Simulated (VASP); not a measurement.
A run of VASP 6.6.1 is set up as follows.

INCAR

```
ALGO = Normal
EDIFF = 1E-6
ENCUT = 500
GGA = PE
GGA_COMPAT = F
ISIF = 2
ISMEAR = 0
LASPH = T
LCHARG = F
LREAL = F
LWAVE = F
NBANDS = 15
NELM = 120
PREC = Accurate
SIGMA = 0.01
```

KPOINTS

```
k-points
0
Gamma
  8 8 8
```

POSCAR

```
SiS2
1.0
    1.6410605769      0.9474667659      5.9318987754
   -1.6410605769      0.9474667659      5.9318987754
    0.0000000000     -1.8949335317      5.9318987754
Si S
1 2
Direct
    0.0000000000      0.0000000000      0.0000000000
    0.2596321465      0.2596321465      0.2596321465
    0.7403678535      0.7403678535      0.7403678535
```

Potentials or basis: VASP PAW PBE potentials, release 64 (Si, S).

Launch:

```sh
$ cat potpaw_PBE.64/Si/POTCAR potpaw_PBE.64/S/POTCAR > POTCAR
$ mpirun -np 1 vasp_std > vasp.out
```

(1) Predict the pressure.

(2) Estimate the largest force.

(3) Predict the band gap on the k mesh.

Answers

(1) 2.3 GPa.

(2) 0.124 eV/Å.

(3) 1.20 eV, indirect (least direct gap 1.77 eV).

Timing: the PBE single point behind this (3 atoms in its input) needed 2.7 min of wall time on one MPI rank of Intel Xeon 8259CL. The host was shared with other jobs, which can slow a run.
